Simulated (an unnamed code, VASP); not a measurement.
## SrTe: VASP beside the unnamed code

File POSCAR:

```
SrTe
1.0
    5.6769462003      0.0979273220      0.0000000000
   -2.7536655516      4.8674159644      0.0000000000
    0.0000000000      0.0000000000      6.6421013135
Sr Te
2 2
Direct
    0.3296952216      0.6668389111      0.2500000000
    0.6703047784      0.3331610889      0.7500000000
    0.6724036682      0.3330748523      0.2500000000
    0.3275963318      0.6669251477      0.7500000000
```

INCAR.step1

```
SYSTEM = SrTe
PREC     = Accurate       ! precision mode
ENCUT    = 520            ! plane-wave cutoff, eV
ISMEAR   = 0              ! smearing method
SIGMA    = 0.01           ! smearing width, eV
LREAL    = .FALSE.        ! projectors in reciprocal space
LASPH    = .TRUE.         ! aspherical terms in the spheres
NELM     = 100            ! most SCF steps
NBANDS   = 24             ! bands
GGA      = PE             ! functional
ALGO     = Normal         ! electronic algorithm
EDIFF    = 1E-4           ! SCF threshold, eV
LWAVE    = .TRUE.         ! write WAVECAR
LCHARG   = .FALSE.        ! write CHGCAR
```

INCAR.step2

```
SYSTEM = SrTe
PREC     = Accurate       ! precision mode
ENCUT    = 520            ! plane-wave cutoff, eV
EDIFF    = 1E-6           ! SCF threshold, eV
ISMEAR   = 0              ! smearing method
SIGMA    = 0.01           ! smearing width, eV
LREAL    = .FALSE.        ! projectors in reciprocal space
LASPH    = .TRUE.         ! aspherical terms in the spheres
NELM     = 100            ! most SCF steps
ALGO     = Normal         ! electronic algorithm
ISIF     = 2              ! what is computed and relaxed
LWAVE    = .FALSE.        ! write WAVECAR
LCHARG   = .FALSE.        ! write CHGCAR
METAGGA  = R2SCAN         ! meta-GGA
LMIXTAU  = .TRUE.       
NBANDS   = 24             ! bands
ISTART   = 1
```

File KPOINTS:

```
Automatic mesh
0
G
  6 6 4
  0 0 0
```

Input for the unnamed code:

```yaml
crystal:
  lattice:
    - [5.6769462003, 0.097927322, 0.0]
    - [-2.7536655516, 4.8674159644, 0.0]
    - [0.0, 0.0, 6.6421013135]
  atoms:
    - { symbol: Sr, position: [0.3296952216, 0.6668389111, 0.25] }
    - { symbol: Sr, position: [0.6703047784, 0.3331610889, 0.75] }
    - { symbol: Te, position: [0.6724036682, 0.3330748523, 0.25] }
    - { symbol: Te, position: [0.3275963318, 0.6669251477, 0.75] }
kpoints:
  mp_grid: { grid: [6, 6, 4] }
  band_path:
    path:
      - [0.0, 0.0, 0.0]
      - [0.5, 0.0, 0.0]
      - [0.3333333333, 0.3333333333, 0.0]
      - [0.0, 0.0, 0.5]
      - [0.5, 0.0, 0.5]
      - [0.3333333333, 0.3333333333, 0.5]
      - [0.333333, 0.348958, 0.0]
    npoints: 1
hamiltonian:
  xc: r2scan
scf:
  occupations: { method: fixed }
  n_extra_bands: 5
output:
  forces: true
  stress: true
  eigenvalues: true
```

Change from the starting cell: shear_xy strain +3.5%.

Alike in both runs: task single point; functional r2SCAN; k mesh 6 × 6 × 4; no spin polarisation.

```csv
,VASP,unnamed code
version,VASP 6.6.1,unnamed code
potentials or method,"VASP PAW PBE potentials, release 64 (Sr_sv, Te)","plane waves, PAW"
plane-wave cutoff (eV),520,500
occupations,"gaussian, width 0.01 eV",fixed
valence electrons in the cell,32,52
```

VASP gave:

- gap on the k mesh at the Fermi level (eV): 2.51
- pressure (GPa): 0.1

**Question.** Which values does the unnamed code return?

**Answer.** gap on the k mesh at the Fermi level (eV): 2.54; pressure (GPa): 0.0.

VASP's potentials were made for PBE, not for r2SCAN. VASP's potentials hold 32 valence electrons a cell and the unnamed code's 52, so a difference there can come from the potentials and not from the codes.

Neither program's run includes spin-orbit coupling.

Time and hardware:

- unnamed code: 35 s of wall time on 4 threads (processor not recorded), started by `dft run input.yaml --threads 4 --pin off --max-ram 3686MiB --backend cpu --events-out ev --progress --plain --runs-dir out`.

Each run was timed once on a shared host, so it is rough. A time includes anything else that the run computed. The unnamed code was a development build. These times show the scale of the cost.
